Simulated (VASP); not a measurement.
# SnO (Pm-3m) in VASP: a series of runs

Aim: see how the results for SnO move with the level of theory and the settings. Levels: LDA, r2SCAN. Tasks: single point.

Program: VASP 6.6.1. These are calculated values, not measurements. Logs are shortened: lines on timing, memory, paths and dates and some standing lists are left out, and cuts for length are marked.

## (1) The cell of the first run

Symmetry: Pm-3m, No. 221, cubic system. The conventional cell has a = 3.103 Å, b = 3.103 Å, c = 3.103 Å, α = 90.00°, β = 90.00°, γ = 90.00°. Within 3.5 Å of Sn (site symmetry m-3m) lie 8 O at 2.69 Å and 6 Sn at 3.10 Å. O (site symmetry m-3m) has 8 Sn at 2.69 Å and 6 O at 3.10 Å within 3.5 Å.

## (2) Single point, LDA

INCAR reads:

```
SYSTEM = SnO
ALGO = Normal ; EDIFF = 1E-6
ENCUT = 600 ; GGA = CA
GGA_COMPAT = .FALSE. ; ISIF = 2
ISMEAR = -1 ; LASPH = .TRUE.
LCHARG = .FALSE. ; LREAL = .FALSE.
LWAVE = .FALSE. ; NBANDS = 17
NELM = 120 ; PREC = Accurate
SIGMA = 0.02
```

KPOINTS reads:

```
k-points
0
G
  8 8 8
  0 0 0
```

POSCAR reads:

```
SnO
1.0
    3.1034067830      0.0000000000      0.0000000000
    0.0000000000      3.1034067830      0.0000000000
    0.0000000000      0.0000000000      3.1034067830
Sn O
1 1
Direct
    0.0000000000      0.0000000000      0.0000000000
    0.5000000000      0.5000000000      0.5000000000
```

Potentials or basis: VASP PAW LDA potentials, release 64 (Sn_d, O).

Started as:

```
> cat potpaw_LDA.64/Sn_d/POTCAR potpaw_LDA.64/O/POTCAR > POTCAR
> mpirun -np 1 vasp_std > vasp.out
```

OUTCAR:

```text
SYSTEM = SnO
   EDIFF = 1E-6
   ENCUT = 600
   GGA = CA
   ISIF = 2
   ISMEAR = -1
   LASPH = .TRUE.
   LREAL = .FALSE.
   NELM = 120
   PREC = Accurate

 ion  position               nearest neighbor table
   1  0.000  0.000  0.000-   2 2.69   2 2.69   2 2.69   2 2.69   2 2.69   2 2.69   2 2.69   2 2.69

   2  0.500  0.500  0.500-   1 2.69   1 2.69   1 2.69   1 2.69   1 2.69   1 2.69   1 2.69   1 2.69

  LATTYP: Found a simple cubic cell.
 ALAT       =     3.1034067830

  Lattice vectors:

 A1 = (   3.1034067830,   0.0000000000,   0.0000000000)
 A2 = (   0.0000000000,   3.1034067830,   0.0000000000)
 A3 = (   0.0000000000,   0.0000000000,   3.1034067830)

Analysis of symmetry for initial positions (statically):
=====================================================================
 Subroutine PRICEL returns:
 Original cell was already a primitive cell.

 Routine SETGRP: Setting up the symmetry group for a
 simple cubic supercell.

 Subroutine GETGRP returns: Found 48 space group operations
 (whereof 48 operations were pure point group operations)
 out of a pool of 48 trial point group operations.

The static configuration has the point symmetry O_h .

Analysis of symmetry for dynamics (positions and initial velocities):
=====================================================================
 Subroutine PRICEL returns:
 Original cell was already a primitive cell.

 Routine SETGRP: Setting up the symmetry group for a
 simple cubic supercell.

 Subroutine GETGRP returns: Found 48 space group operations
 (whereof 48 operations were pure point group operations)
 out of a pool of 48 trial point group operations.

The dynamic configuration has the point symmetry O_h .

 Subroutine INISYM returns: Found 48 space group operations
 (whereof 48 operations are pure point group operations),
 and found     1 'primitive' translations

----------------------------------------------------------------------------------------

                                     Primitive cell

  volume of cell :      29.8893

  direct lattice vectors                    reciprocal lattice vectors
     3.103406783  0.000000000  0.000000000     0.322226530  0.000000000  0.000000000
     0.000000000  3.103406783  0.000000000     0.000000000  0.322226530  0.000000000
     0.000000000  0.000000000  3.103406783     0.000000000  0.000000000  0.322226530

  length of vectors
     3.103406783  3.103406783  3.103406783     0.322226530  0.322226530  0.322226530

[... 78 lines left out ...]
   ENCUT  =  600.0 eV  44.10 Ry    6.64 a.u.   6.20  6.20  6.20*2*pi/ulx,y,z
   NELM   =    120;   NELMIN=  2; NELMDL= -5     # of ELM steps
   EDIFF  = 0.1E-05   stopping-criterion for ELM
   LREAL  =      F    real-space projection
   EDIFFG = 0.1E-04   stopping-criterion for IOM
   NSW    =      0    number of steps for IOM
   IBRION =     -1    ionic relax: 0-MD 1-quasi-New 2-CG
   NFREE  =      0    steps in history (QN), initial steepest desc. (CG)
   ISIF   =      2    stress and relaxation
   ISYM   =      2    0-nonsym 1-usesym 2-fastsym
   POTIM  = 0.5000    time-step for ionic-motion
   TEBEG  =    0.0;   TEEND  =   0.0 temperature during run
   PSTRESS=    0.0 pullay stress
   NELECT =      20.0000    total number of electrons
   NUPDOWN=      -1.0000    fix difference up-down
   EMIN   =  10.00;   EMAX   =-10.00  energy-range for DOS
   EFERMI =   0.00;   METHOD = LEGACY
   ISMEAR =    -1;   SIGMA  =   0.02  broadening in eV -4-tet -1-fermi 0-gaus
   EFERMI_NEDOS =   21; number of points for ismear=-14 and -15
   IALGO  =     38    algorithm
   IMIX   =      4    mixing-type and parameters
     AMIX     =   0.40;   BMIX     =  1.00
     AMIX_MAG =   1.60;   BMIX_MAG =  1.00
  volume/ion in A,a.u.               =      14.94       100.85
  Fermi-wavevector in a.u.,A,eV,Ry     =   1.431900  2.705899 27.896550  2.050339
  Thomas-Fermi vector in A             =   2.551586
   LORBIT       =      0    0 simple, 1 ext, 2 COOP (PROOUT), +10 PAW based schemes
   GGA     = CA    functional components
   LHFCALC =     F    Hartree Fock is set to
   AEXX    =    0.0000 exact exchange contribution
   IVDW    =     0    specifies the selected vdW correction
   LEPSILON=     F    determine dielectric tensor
   LRPA    =     F    only Hartree local field effects (RPA)
 non-spin polarized calculation
  energy-cutoff  :      600.00
  volume of cell :       29.89
 maximum number of plane-waves:      1021
 NGX is ok and might be reduce to    28

 number of electron      19.9999995 magnetization

 Free energy of the ion-electron system (eV)
  ---------------------------------------------------
  ext. energy  EPLUGINS =         0.00000000
  ---------------------------------------------------
  free energy    TOTEN  =       -11.32830758 eV

  energy without entropy =      -11.32761880  energy(sigma->0) =      -11.32796319

 E-fermi :   8.1756     XC(G=0): -11.7973

 val. band max:        8.1568153205   @ k =   0.5000   0.1250   0.0000
 cond. band min:       8.2440292677   @ k =   0.5000   0.1250   0.0000
 fundamental gap:      0.0872139472
 Fermi energy:         8.1755518246

 k-point     1 :       0.0000    0.0000    0.0000
  band No.  band energies     occupation
      1     -13.5054      2.00000
      2     -13.5054      2.00000
      3     -13.1222      2.00000
      4     -13.1222      2.00000
      5     -13.1222      2.00000
      6      -9.7392      2.00000
[... 457 lines left out ...]
      4     -13.2093      2.00000
      5     -13.0767      2.00000
      6      -8.3787      2.00000
[... 9 lines left out ...]
     16      22.5865      0.00000
     17      25.3067      0.00000

 [... further k-points ...]

------------------------ aborting loop because EDIFF is reached ----------------------------------------

  FORCE on cell =-STRESS in cart. coord.  units (eV):
  Direction    XX          YY          ZZ          XY          YZ          ZX
  --------------------------------------------------------------------------------------
  -------------------------------------------------------------------------------------
  Total       -1.0340826     -1.0340826     -1.0340826      0.0000000      0.0000000     -0.0000000
  in kB      -55.4306149    -55.4306149    -55.4306149      0.0000000      0.0000000     -0.0000000
  external PRESSURE =     -55.4306149 kB  Pullay stress =       0.0000000 kB

 VOLUME and BASIS-vectors are now :
 -----------------------------------------------------------------------------
  energy-cutoff  :      600.00
  volume of cell :       29.89
      direct lattice vectors                 reciprocal lattice vectors
     3.103406783  0.000000000  0.000000000     0.322226530  0.000000000  0.000000000
     0.000000000  3.103406783  0.000000000     0.000000000  0.322226530  0.000000000
     0.000000000  0.000000000  3.103406783     0.000000000  0.000000000  0.322226530

 POSITION                                       TOTAL-FORCE (eV/Angst)
 -----------------------------------------------------------------------------------
      0.00000      0.00000      0.00000         0.000000      0.000000      0.000000
      1.55170      1.55170      1.55170         0.000000      0.000000      0.000000
 -----------------------------------------------------------------------------------
    total drift:                               -0.000000      0.000000      0.000000

  FREE ENERGIE OF THE ION-ELECTRON SYSTEM (eV)
  ---------------------------------------------------
  free  energy   TOTEN  =       -11.3283075766 eV

  energy  without entropy=      -11.3276188028  energy(sigma->0) =      -11.32796319
```

Run time: 21 s. Hardware: 1 thread of Intel Xeon 8481C, shared host; peak memory 0.15 GiB.

Results:

```
Free energy            : -11.3283 eV
Pressure               : -5.5 GPa
Band gap on the k mesh : zero (bands 10 and 11 overlap by 0.18 eV)
```

Levels at points of the mesh, in eV from the Fermi level:
| k point | band 7 | band 8 | band 9 | band 10 | band 11 | band 12 | band 13 | band 14 |
| --- | --- | --- | --- | --- | --- | --- | --- | --- |
| (0.00, 0.00, 0.00) | -7.52 | -2.65 | -2.65 | -2.65 | 7.95 | 7.95 | 7.95 | 7.97 |
| (0.50, 0.00, 0.00) | -9.10 | -1.87 | -1.87 | -1.15 | 0.40 | 7.04 | 7.04 | 10.90 |
| (0.50, 0.50, 0.00) | -5.68 | -5.68 | -4.93 | -1.74 | 3.38 | 3.38 | 8.62 | 9.85 |
| (0.50, 0.50, 0.50) | -3.45 | -3.45 | -3.45 | -1.42 | -0.20 | -0.20 | -0.20 | 12.34 |

Caveat: the cell stands under tension; the structure was generated, so it needn't be the stable form of SnO; semilocal functionals underestimate gaps, and a narrow one can read as zero; spin-orbit coupling is left out, which moves the levels of the heavy elements.

## (3) Single point, r2SCAN

POSCAR is that of step 2.

INCAR.step1 reads:

```
PREC = Accurate
ENCUT = 660
ISMEAR = -1
SIGMA = 0.02
LREAL = False
LASPH = True
NELM = 120
NBANDS = 17
GGA = PE
ALGO = Normal
EDIFF = 1E-5
LWAVE = True
LCHARG = False
GGA_COMPAT = False
```

INCAR.step2 reads:

```
PREC = Accurate
ENCUT = 660
EDIFF = 1E-6
ISMEAR = -1
SIGMA = 0.02
LREAL = False
LASPH = True
NELM = 120
ALGO = Normal
ISIF = 2
LWAVE = False
LCHARG = False
METAGGA = R2SCAN
LMIXTAU = True
NBANDS = 17
ISTART = 1
GGA_COMPAT = False
```

KPOINTS reads:

```
Automatic mesh
0
Gamma
  8 8 8
```

Potentials or basis: VASP PAW PBE potentials, release 64 (Sn_d, O).

Started as:

```
> cat potpaw_PBE.64/Sn_d/POTCAR potpaw_PBE.64/O/POTCAR > POTCAR
> cp INCAR.step1 INCAR
> mpirun -np 1 vasp_std > vasp.out
> cp INCAR.step2 INCAR
> mpirun -np 1 vasp_std > vasp.out
```

Run time: 88 s. Hardware: 1 thread of Intel Xeon 8481C, shared host; peak memory 0.18 GiB.

It converged, with:

```
Free energy            : -31.5891 eV
Pressure               : 0.1 GPa
Band gap on the k mesh : 0.01 eV (least direct gap 0.18 eV)
```

Levels at points of the mesh, in eV from the valence-band top:
| k point | band 6 | band 7 | band 8 | band 9 | band 10 | band 11 | band 12 | band 13 | band 14 | band 15 |
| --- | --- | --- | --- | --- | --- | --- | --- | --- | --- | --- |
| (0.00, 0.00, 0.00) | -19.30 | -7.74 | -2.84 | -2.84 | -2.84 | 8.52 | 8.52 | 8.53 | 8.53 | 8.53 |
| (0.50, 0.00, 0.00) | -18.62 | -9.27 | -2.07 | -2.07 | -0.99 | 0.42 | 7.55 | 7.55 | 11.66 | 11.74 |
| (0.50, 0.50, 0.00) | -18.00 | -5.84 | -5.84 | -4.88 | -1.94 | 3.63 | 3.63 | 9.28 | 10.43 | 15.75 |
| (0.50, 0.50, 0.50) | -17.94 | -3.65 | -3.65 | -3.65 | -1.23 | 0.01 | 0.01 | 0.01 | 13.28 | 13.28 |

Caveat: the structure was generated, so it needn't be the stable form of SnO; semilocal functionals underestimate gaps, and a narrow one can read as zero; the PAW data sets were made with another functional, which shifts forces and pressure a little; spin-orbit coupling is left out, which moves the levels of the heavy elements. A k mesh can miss the band edges.

The gap in the log of VASP goes by the Fermi energy; the results here count the filled bands.